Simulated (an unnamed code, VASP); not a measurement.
One calculation of LiS3, two programs

```
Li S
1.0
     3.45135   -3.93300    0.00000
     3.45135    3.93300    0.00000
     0.00000    0.00000    6.32580
Li S
2 6
Direct
  0.69718 0.30282 0.25000
  0.30282 0.69718 0.75000
  0.27293 0.72707 0.25000
  0.72707 0.27293 0.75000
  0.18574 0.34032 0.25000
  0.81426 0.65968 0.75000
  0.34032 0.18574 0.75000
  0.65968 0.81426 0.25000
```

Alike in both runs: functional PBE; k mesh 4 × 4 × 4; occupations gaussian, width 0.1 eV; no spin polarisation.

The unnamed code relaxed the structure, and its values are those at the end. VASP's run is a single point on that final structure, the one shown.

|  | VASP | unnamed code |
| --- | --- | --- |
| version | VASP 6.6.1 | unnamed code |
| potentials or method | VASP PAW PBE potentials, release 64 (Li_sv, S) | scalar-relativistic, plane waves, PAW |
| plane-wave cutoff (eV) | 520 | 420 |
| valence electrons in the cell | 42 | 42 |

The unnamed code gave:

| Quantity | Value |
| --- | --- |
| gap on the k mesh at the Fermi level (eV) | none |
| rms of the force components (eV/Å) | 0.004 |

Problem. What did VASP give for the same quantities?

Solution. gap on the k mesh at the Fermi level (eV): none; rms of the force components (eV/Å): 0.074.

A gap of «none» marks a metal or a gap that the smearing closes.

Noted on VASP's run: the cutoff is under 1.25 times that of the potentials, so the pressure is a little rough.

How long it took:

- unnamed code: 204 s of wall time on 1 thread of an Arm Neoverse V1, started by `dft run input.yaml --threads 1 --pin off --max-ram 2560MiB --backend cpu --events-out ev --progress --plain --runs-dir out`.

Each time is that of a single run on a shared host, so it is rough. The unnamed code's time covers its whole relaxation, of 27 steps. The unnamed code was a development build. These times show the scale of the cost.
